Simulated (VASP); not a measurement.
# Sn (Im-3m) in VASP: notebook

The runs below take Sn through single point, with PBEsol.

Program: VASP 6.6.1. These are calculated values, not measurements. Logs are shortened: lines on timing, memory, paths and dates and some standing lists are left out, and cuts for length are marked.

## (1) The cell of the first run

It takes space group Im-3m (No. 229, cubic). Conventional cell: a = 2.990 Å, b = 2.990 Å, c = 2.990 Å, α = 90.00°, β = 90.00°, γ = 90.00°. Within 3.4 Å of Sn (site symmetry m-3m) lie 14 Sn at 2.59 to 2.99 Å.

This isn't the form of Sn at room conditions, which is tetragonal (white tin).

## (2) Single point, PBEsol

Input file INCAR:

```
PREC = Accurate ; ENCUT = 500
EDIFF = 1E-6 ; ISMEAR = 1
SIGMA = 0.2 ; LREAL = F
LASPH = T ; NELM = 120
ALGO = Normal ; ISIF = 2
LWAVE = F ; LCHARG = F
GGA = PS ; NBANDS = 13
GGA_COMPAT = F
```

Input file KPOINTS:

```
regular mesh
0
Gamma
  20 20 20
```

Input file POSCAR:

```
Sn
1.0
   -1.4949260598      1.4949260598      1.4949260598
    1.4949260598     -1.4949260598      1.4949260598
    1.4949260598      1.4949260598     -1.4949260598
Sn
1
Direct
    0.0000000000      0.0000000000      0.0000000000
```

Potentials or basis: VASP PAW PBE potentials, release 64 (Sn_d).

Run with:

```console
$ cat potpaw_PBE.64/Sn_d/POTCAR > POTCAR
$ mpirun -np 1 vasp_std > vasp.out
```

OUTCAR:

```text
PREC = Accurate
   ENCUT = 500
   EDIFF = 1E-6
   ISMEAR = 1
   LREAL = F
   LASPH = T
   NELM = 120
   ISIF = 2
   GGA = PS

 ion  position               nearest neighbor table
   1  0.000  0.000  0.000-

  LATTYP: Found a body centered cubic cell.
 ALAT       =     2.9898521196

  Lattice vectors:

 A1 = (  -1.4949260598,   1.4949260598,   1.4949260598)
 A2 = (   1.4949260598,  -1.4949260598,   1.4949260598)
 A3 = (   1.4949260598,   1.4949260598,  -1.4949260598)

Analysis of symmetry for initial positions (statically):
=====================================================================
 Subroutine PRICEL returns:
 Original cell was already a primitive cell.

 Routine SETGRP: Setting up the symmetry group for a
 body centered cubic supercell.

 Subroutine GETGRP returns: Found 48 space group operations
 (whereof 48 operations were pure point group operations)
 out of a pool of 48 trial point group operations.

The static configuration has the point symmetry O_h .

Analysis of symmetry for dynamics (positions and initial velocities):
=====================================================================
 Subroutine PRICEL returns:
 Original cell was already a primitive cell.

 Routine SETGRP: Setting up the symmetry group for a
 body centered cubic supercell.

 Subroutine GETGRP returns: Found 48 space group operations
 (whereof 48 operations were pure point group operations)
 out of a pool of 48 trial point group operations.

The dynamic configuration has the point symmetry O_h .

 Subroutine INISYM returns: Found 48 space group operations
 (whereof 48 operations are pure point group operations),
 and found     1 'primitive' translations

----------------------------------------------------------------------------------------

                                     Primitive cell

  volume of cell :      13.3635

  direct lattice vectors                    reciprocal lattice vectors
    -1.494926060  1.494926060  1.494926060     0.000000000  0.334464703  0.334464703
     1.494926060 -1.494926060  1.494926060     0.334464703  0.000000000  0.334464703
     1.494926060  1.494926060 -1.494926060     0.334464703  0.334464703  0.000000000

  length of vectors
     2.589287889  2.589287889  2.589287889     0.473004519  0.473004519  0.473004519

  position of ions in fractional coordinates (direct lattice)
     0.000000000  0.000000000  0.000000000

  ion indices of the primitive-cell ions
   primitive index   ion index
                 1           1

----------------------------------------------------------------------------------------

 KPOINTS: regular mesh

Automatic generation of k-mesh.
 Grid dimensions read from file:
 generate k-points for:   20   20   20

 Generating k-lattice:

  Cartesian coordinates                     Fractional coordinates (reciprocal lattice)
     0.000000000  0.016723235  0.016723235     0.050000000  0.000000000  0.000000000
     0.016723235  0.000000000  0.016723235     0.000000000  0.050000000  0.000000000
     0.016723235  0.016723235  0.000000000     0.000000000  0.000000000  0.050000000

  Length of vectors
     0.023650226  0.023650226  0.023650226

  Shift w.r.t. Gamma in fractional coordinates (k-lattice)
     0.000000000  0.000000000  0.000000000

 Subroutine IBZKPT returns following result:
 ===========================================

 Found    256 irreducible k-points:

 Following reciprocal coordinates:
            Coordinates               Weight
  0.000000  0.000000  0.000000      1.000000
  0.050000  0.000000  0.000000     12.000000
  0.100000  0.000000  0.000000     12.000000
  0.150000  0.000000  0.000000     12.000000
  0.200000  0.000000  0.000000     12.000000
  0.250000  0.000000  0.000000     12.000000
[... 16 lines left out ...]
  0.200000  0.100000  0.000000     48.000000
  0.250000  0.100000  0.000000     48.000000
 [... further k-points ...]
   k-points           NKPTS =    256   k-points in BZ     NKDIM =    256   number of bands    NBANDS=     13
   number of dos      NEDOS =    301   number of ions     NIONS =      1
   total plane-waves  NPLWV =   8000
   dimension x,y,z NGX =    20 NGY =   20 NGZ =   20
   dimension x,y,z NGXF=    40 NGYF=   40 NGZF=   40
   ions per type =               1
   NGX,Y,Z   is equivalent  to a cutoff of  12.84, 12.84, 12.84 a.u.
   NGXF,Y,Z  is equivalent  to a cutoff of  25.68, 25.68, 25.68 a.u.
 SYSTEM =  unknown system
   PREC   = accura    normal or accurate (medium, high low for compatibility)
   ISTART =      0    job   : 0-new  1-cont  2-samecut
   ICHARG =      2    charge: 1-file 2-atom 10-const
   ISPIN  =      1    spin polarized calculation?
   LNONCOLLINEAR =      F non collinear calculations
   LSORBIT =      F    spin-orbit coupling
   LASPH  =      T    aspherical Exc in radial PAW
   ENCUT  =  500.0 eV  36.75 Ry    6.06 a.u.   4.72  4.72  4.72*2*pi/ulx,y,z
   NELM   =    120;   NELMIN=  2; NELMDL= -5     # of ELM steps
   EDIFF  = 0.1E-05   stopping-criterion for ELM
   LREAL  =      F    real-space projection
   EDIFFG = 0.1E-04   stopping-criterion for IOM
   NSW    =      0    number of steps for IOM
   IBRION =     -1    ionic relax: 0-MD 1-quasi-New 2-CG
   NFREE  =      0    steps in history (QN), initial steepest desc. (CG)
   ISIF   =      2    stress and relaxation
   ISYM   =      2    0-nonsym 1-usesym 2-fastsym
   POTIM  = 0.5000    time-step for ionic-motion
   TEBEG  =    0.0;   TEEND  =   0.0 temperature during run
   PSTRESS=    0.0 pullay stress
   NELECT =      14.0000    total number of electrons
   NUPDOWN=      -1.0000    fix difference up-down
   EMIN   =  10.00;   EMAX   =-10.00  energy-range for DOS
   EFERMI =   0.00;   METHOD = LEGACY
   ISMEAR =     1;   SIGMA  =   0.20  broadening in eV -4-tet -1-fermi 0-gaus
   EFERMI_NEDOS =   21; number of points for ismear=-14 and -15
   IALGO  =     38    algorithm
   IMIX   =      4    mixing-type and parameters
     AMIX     =   0.40;   BMIX     =  1.00
     AMIX_MAG =   1.60;   BMIX_MAG =  1.00
  volume/ion in A,a.u.               =      13.36        90.18
  Fermi-wavevector in a.u.,A,eV,Ry     =   1.662689  3.142027 37.613797  2.764536
  Thomas-Fermi vector in A             =   2.749536
   LORBIT       =      0    0 simple, 1 ext, 2 COOP (PROOUT), +10 PAW based schemes
   GGA     = PS    functional components
   LHFCALC =     F    Hartree Fock is set to
   AEXX    =    0.0000 exact exchange contribution
   IVDW    =     0    specifies the selected vdW correction
   LEPSILON=     F    determine dielectric tensor
   LRPA    =     F    only Hartree local field effects (RPA)
 non-spin polarized calculation
 Methfessel and Paxton  Order N= 1 SIGMA  =   0.20
  energy-cutoff  :      500.00
  volume of cell :       13.36
 maximum number of plane-waves:       370
   NGX =  9   NGY =  9   NGZ =  9

 number of electron      13.9999994 magnetization

 Free energy of the ion-electron system (eV)
  ---------------------------------------------------
  ext. energy  EPLUGINS =         0.00000000
  ---------------------------------------------------
  free energy    TOTEN  =        -0.26245668 eV

  energy without entropy =       -0.26224195  energy(sigma->0) =       -0.26238510

 E-fermi :  20.4297     XC(G=0): -14.3256

 val. band max:       20.3970546621   @ k =  -0.3500   0.4000   0.3000
 cond. band min:      20.4502003098   @ k =   0.3500   0.2000   0.0000
 fundamental gap:      0.0531456477
 Fermi energy:        20.4297248129

 k-point     1 :       0.0000    0.0000    0.0000
  band No.  band energies     occupation
      1      -2.9128      2.00000
      2      -2.9128      2.00000
      3      -2.9128      2.00000
      4      -1.9748      2.00000
      5      -1.9748      2.00000
      6       1.6980      2.00000
      7      32.6055      0.00000
      8      32.6055      0.00000
      9      32.6055      0.00000
     10      37.5537      0.00000
     11      37.5537      0.00000
     12      37.5537      0.00000
     13      39.3954      0.00000

 k-point     2 :       0.0500    0.0000    0.0000
  band No.  band energies     occupation
      1      -2.9236      2.00000
      2      -2.9061      2.00000
      3      -2.8785      2.00000
      4      -1.9866      2.00000
      5      -1.9748      2.00000
      6       1.7941      2.00000
      7      32.1837      0.00000
      8      32.5454      0.00000
      9      32.5914      0.00000
     10      36.4298      0.00000
     11      36.7311      0.00000
     12      36.7456      0.00000
     13      39.8116      0.00000

 k-point     3 :       0.1000    0.0000    0.0000
  band No.  band energies     occupation
      1      -2.9545      2.00000
      2      -2.8908      2.00000
      3      -2.7778      2.00000
      4      -2.0188      2.00000
      5      -1.9744      2.00000
      6       2.0860      2.00000
      7      30.7940      0.00000
      8      32.2306      0.00000
      9      32.5529      0.00000
     10      35.1768      0.00000
     11      35.2006      0.00000
     12      35.9310      0.00000
     13      40.2507      0.00000

 k-point     4 :       0.1500    0.0000    0.0000
  band No.  band energies     occupation
      1      -3.0025      2.00000
      2      -2.8804      2.00000
      3      -2.6183      2.00000
      4      -2.0617      2.00000
      5      -1.9735      2.00000
      6       2.5814      2.00000
      7      28.6164      0.00000
      8      31.4872      0.00000
      9      32.4984      0.00000
     10      33.5698      0.00000
     11      34.5127      0.00000
     12      35.8392      0.00000
     13      40.6407      0.00000

 k-point     5 :       0.2000    0.0000    0.0000
  band No.  band energies     occupation
      1      -3.0626      2.00000
      2      -2.8930      2.00000
      3      -2.4126      2.00000
      4      -2.0982      2.00000
      5      -1.9718      2.00000
      6       3.2867      2.00000
      7      26.1200      0.00000
      8      30.4916      0.00000
      9      31.9938      0.00000
     10      32.4376      0.00000
     11      34.1861      0.00000
     12      36.3710      0.00000
     13      40.8445      0.00000
[... 257 lines left out ...]
 k-point    22 :       0.1500    0.1000   -0.0000
  band No.  band energies     occupation
      1      -3.0402      2.00000
      2      -2.9031      2.00000
      3      -2.3684      2.00000
      4      -2.1201      2.00000
      5      -1.9755      2.00000
      6       3.5993      2.00000
      7      26.3274      0.00000
      8      27.8515      0.00000
      9      30.7901      0.00000
     10      33.1454      0.00000
     11      35.9206      0.00000
     12      36.7335      0.00000
     13      41.5990      0.00000

 k-point    23 :       0.2000    0.1000    0.0000
  band No.  band energies     occupation
      1      -3.1005      2.00000
      2      -2.9232      2.00000
      3      -2.1844      2.00000
      4      -2.1321      2.00000
      5      -1.9692      2.00000
      6       4.5245      2.00000
      7      23.7765     -0.00000
      8      26.8942      0.00000
      9      29.6846      0.00000
     10      33.1515      0.00000
     11      36.5500      0.00000
     12      36.6543      0.00000
     13      42.3489      0.00000

 k-point    24 :       0.2500    0.1000    0.0000
  band No.  band energies     occupation
      1      -3.1613      2.00000
      2      -2.9742      2.00000
      3      -2.1310      2.00000
      4      -2.0240      2.00000
      5      -1.9174      2.00000
      6       5.6551      2.00000
      7      21.2598     -0.00000
      8      26.0545      0.00000
      9      28.7101      0.00000
     10      33.1306      0.00000
     11      36.4807      0.00000
     12      37.3675      0.00000
     13      42.3602      0.00000

 [... further k-points ...]

------------------------ aborting loop because EDIFF is reached ----------------------------------------

  FORCE on cell =-STRESS in cart. coord.  units (eV):
  Direction    XX          YY          ZZ          XY          YZ          ZX
  --------------------------------------------------------------------------------------
  -------------------------------------------------------------------------------------
  Total       15.8899515     15.8899515     15.8899515      0.0000000      0.0000000      0.0000000
  in kB     1905.0835368   1905.0835368   1905.0835368      0.0000000      0.0000000      0.0000000
  external PRESSURE =    1905.0835368 kB  Pullay stress =       0.0000000 kB

 VOLUME and BASIS-vectors are now :
 -----------------------------------------------------------------------------
  energy-cutoff  :      500.00
  volume of cell :       13.36
      direct lattice vectors                 reciprocal lattice vectors
    -1.494926060  1.494926060  1.494926060     0.000000000  0.334464703  0.334464703
     1.494926060 -1.494926060  1.494926060     0.334464703  0.000000000  0.334464703
     1.494926060  1.494926060 -1.494926060     0.334464703  0.334464703  0.000000000

 POSITION                                       TOTAL-FORCE (eV/Angst)
 -----------------------------------------------------------------------------------
      0.00000      0.00000      0.00000        -0.000000     -0.000000     -0.000000
 -----------------------------------------------------------------------------------
    total drift:                                0.000000     -0.000000      0.000000

  FREE ENERGIE OF THE ION-ELECTRON SYSTEM (eV)
  ---------------------------------------------------
  free  energy   TOTEN  =        -0.2624566778 eV

  energy  without entropy=       -0.2622419524  energy(sigma->0) =       -0.26238510
```

Run time: 29 s. Hardware: 1 thread of Intel Xeon 8481C, shared host; peak memory 0.16 GiB.

What came out:

| Quantity | Value |
| --- | --- |
| Free energy | -0.2625 eV |
| Pressure | 190.5 GPa |
| Band gap on the k mesh | zero (bands 7 and 8 overlap by 17.21 eV) |

Caveat: the cell stands under pressure; the PAW data sets were made with another functional, which shifts forces and pressure a little; spin-orbit coupling is left out, which moves the levels of the heavy elements.

## (3) Single point, PBEsol

Input file INCAR:

```
SYSTEM = Sn
ALGO = Normal
EDIFF = 1E-6
ENCUT = 500
GGA = PS
GGA_COMPAT = .FALSE.
ISIF = 2
ISMEAR = 1
LASPH = .TRUE.
LCHARG = .FALSE.
LREAL = .FALSE.
LWAVE = .FALSE.
NBANDS = 13
NELM = 120
PREC = Accurate
SIGMA = 0.2
```

Input file KPOINTS:

```
k-points
0
G
  16 16 16
  0 0 0
```

POSCAR is that of step 2.

Potentials or basis: VASP PAW PBE potentials, release 64 (Sn_d).

Run with:

```console
$ cat potpaw_PBE.64/Sn_d/POTCAR > POTCAR
$ mpirun -np 1 vasp_std > vasp.out
```

OUTCAR:

```text
SYSTEM = Sn
   EDIFF = 1E-6
   ENCUT = 500
   GGA = PS
   ISIF = 2
   ISMEAR = 1
   LASPH = .TRUE.
   LREAL = .FALSE.
   NELM = 120
   PREC = Accurate

 ion  position               nearest neighbor table
   1  0.000  0.000  0.000-

  LATTYP: Found a body centered cubic cell.
 ALAT       =     2.9898521196

  Lattice vectors:

 A1 = (  -1.4949260598,   1.4949260598,   1.4949260598)
 A2 = (   1.4949260598,  -1.4949260598,   1.4949260598)
 A3 = (   1.4949260598,   1.4949260598,  -1.4949260598)

Analysis of symmetry for initial positions (statically):
=====================================================================
 Subroutine PRICEL returns:
 Original cell was already a primitive cell.

 Routine SETGRP: Setting up the symmetry group for a
 body centered cubic supercell.

 Subroutine GETGRP returns: Found 48 space group operations
 (whereof 48 operations were pure point group operations)
 out of a pool of 48 trial point group operations.

The static configuration has the point symmetry O_h .

[... 165 lines left out ...]
 k-point     1 :       0.0000    0.0000    0.0000
  band No.  band energies     occupation
      1      -2.9138      2.00000
      2      -2.9138      2.00000
      3      -2.9138      2.00000
      4      -1.9761      2.00000
      5      -1.9761      2.00000
      6       1.6981      2.00000
      7      32.6059      0.00000
      8      32.6059      0.00000
      9      32.6059      0.00000
     10      37.5534      0.00000
     11      37.5534      0.00000
     12      37.5534      0.00000
     13      39.3951      0.00000
[... 354 lines left out ...]
  band No.  band energies     occupation
      1      -3.1895      2.00000
      2      -2.8984      2.00000
      3      -2.1304      2.00000
      4      -2.1055      2.00000
      5      -1.7896      2.00000
      6       7.6137      2.00000
      7      19.7130      2.00001
      8      21.8720     -0.00000
      9      27.6780      0.00000
     10      33.7747      0.00000
     11      36.9733      0.00000
     12      40.1613      0.00000
     13      43.3529      0.00000

 [... further k-points ...]

------------------------ aborting loop because EDIFF is reached ----------------------------------------

  FORCE on cell =-STRESS in cart. coord.  units (eV):
  Direction    XX          YY          ZZ          XY          YZ          ZX
  --------------------------------------------------------------------------------------
  -------------------------------------------------------------------------------------
  Total       15.8846113     15.8846113     15.8846113      0.0000000      0.0000000      0.0000000
  in kB     1904.4432905   1904.4432905   1904.4432905      0.0000000      0.0000000      0.0000000
  external PRESSURE =    1904.4432905 kB  Pullay stress =       0.0000000 kB

 VOLUME and BASIS-vectors are now :
 -----------------------------------------------------------------------------
  energy-cutoff  :      500.00
  volume of cell :       13.36
      direct lattice vectors                 reciprocal lattice vectors
    -1.494926060  1.494926060  1.494926060     0.000000000  0.334464703  0.334464703
     1.494926060 -1.494926060  1.494926060     0.334464703  0.000000000  0.334464703
     1.494926060  1.494926060 -1.494926060     0.334464703  0.334464703  0.000000000

 POSITION                                       TOTAL-FORCE (eV/Angst)
 -----------------------------------------------------------------------------------
      0.00000      0.00000      0.00000         0.000000      0.000000     -0.000000
 -----------------------------------------------------------------------------------
    total drift:                                0.000000     -0.000000      0.000000

  FREE ENERGIE OF THE ION-ELECTRON SYSTEM (eV)
  ---------------------------------------------------
  free  energy   TOTEN  =        -0.2617709794 eV

  energy  without entropy=       -0.2612362722  energy(sigma->0) =       -0.26159274
```

It took 18 s on 1 thread of Intel Xeon 8481C, shared host; peak memory 0.14 GiB.

What came out:

```yaml
Free_energy: -0.2618 eV
Pressure: 190.4 GPa
Band_gap_on_the_k_mesh: zero (bands 7 and 8 overlap by 17.23 eV)
```

Caveat: the cell stands under pressure; the PAW data sets were made with another functional, which shifts forces and pressure a little; spin-orbit coupling is left out, which moves the levels of the heavy elements.

The gap in the log of VASP goes by the Fermi energy; the results here count the filled bands.